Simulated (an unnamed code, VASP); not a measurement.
## One calculation of HfCS2O, two programs

The input INCAR:

```
  PREC = Accurate
  ENCUT = 520
  EDIFF = 1E-6
  ISMEAR = 0
  SIGMA = 0.05
  LREAL = False
  LASPH = True
  NELM = 120
  ALGO = Normal
  ISIF = 2
  LWAVE = False
  LCHARG = True
  LDIPOL = True
  IDIPOL = 3
  DIPOL = 0.5 0.5 0.349
  GGA = PE
  IVDW = 12
  LELF = True
  LVHAR = True
  LVACPOTAV = True
  NBANDS = 24
  GGA_COMPAT = False
  NELMDL = -8
```

File KPOINTS:

```
Automatic mesh
0
Gamma
  9 9 1
```

Contents of POSCAR:

```
HfCS2O
1.0
    3.5128933307      0.0000000000      0.0000000000
   -1.7564466654      3.0422548652      0.0000000000
    0.0000000000      0.0000000000     22.0900026297
Hf S O C
1 2 1 1
Direct
    0.0000000000      0.0000000000      0.2521503238
    0.3333333333      0.6666666667      0.3232232585
    0.3333333333      0.6666666667      0.1810773890
    0.3333333333      0.8333333333      0.4680851697
    0.3333333333      0.8333333333      0.5201449191
```

Input for the unnamed code:

```yaml
crystal:
  lattice:
    - [3.5128933307, 0.0, 0.0]
    - [-1.7564466654, 3.0422548652, 0.0]
    - [0.0, 0.0, 22.0900026297]
  atoms:
    - { symbol: Hf, position: [0.0, 0.0, 0.2521503238] }
    - { symbol: S, position: [0.3333333333, 0.6666666667, 0.3232232585] }
    - { symbol: S, position: [0.3333333333, 0.6666666667, 0.181077389] }
    - { symbol: O, position: [0.3333333333, 0.8333333333, 0.4680851697] }
    - { symbol: C, position: [0.3333333333, 0.8333333333, 0.5201449191] }
basis:
  ecutwfc: 420
kpoints:
  mp_grid: { grid: [9, 9, 1] }
hamiltonian:
  xc: pbe
  pseudopotentials: { kind: paw, paw: { folder: soft_1 } }
  dispersion: d3bj
scf:
  occupations: { method: gaussian, width: 0.05 }
output:
  forces: true
  eigenvalues: true
efield:
  axis: 3
  dipole_correction: true
  ramp_width: 0.04
```

Alike in both runs: task single point; functional PBE; dispersion D3(BJ); k mesh 9 × 9 × 1; occupations gaussian, width 0.05 eV; no spin polarisation.

|  | VASP | unnamed code |
| --- | --- | --- |
| version | VASP 6.6.1 | unnamed code |
| potentials or method | VASP PAW PBE potentials, release 64 (Hf_pv, S, O, C), cutoff 520 eV | scalar-relativistic, plane waves, PAW |
| valence electrons in the cell | 32 | 48 |

VASP gave:

| Quantity | Value |
| --- | --- |
| gap on the k mesh at the Fermi level (eV) | 1.08 |
| least direct gap on the mesh (eV) | 1.41 |
| rms of the force components (eV/Å) | 0.280 |

Task: What did the unnamed code give for the same quantities?

Result: gap on the k mesh at the Fermi level (eV): 1.07; least direct gap on the mesh (eV): 1.40; rms of the force components (eV/Å): 0.573.

Atom by atom the forces differ by 0.297 eV/Å (rms over components). One of these differences is far larger than is usual between the two programs; its cause wasn't traced. VASP's potentials hold 32 valence electrons a cell and the unnamed code's 48, so a difference there can come from the potentials and not from the codes.

Neither program's run includes spin-orbit coupling. Noted on VASP's run: the standard files for N, O and F lose accuracy on very short bonds.

How long it took:

|  | unnamed code | VASP |
| --- | --- | --- |
| wall time | 24 s | not given |
| run on | 1 thread | 1 core |
| processor | Intel Xeon Platinum 8488C (Sapphire Rapids) | Intel Xeon Platinum 8488C (Sapphire Rapids) |
| launch command | `dft run input.yaml --threads 1 --pin off --max-ram 3072MiB --backend cpu --events-out ev --progress --plain --runs-dir out` | `mpirun -np 1 vasp_std > vasp.out` |

Each run was timed once on a shared host, so it is rough. A time includes anything else that the run computed. The unnamed code was a development build. These times show the scale of the cost.
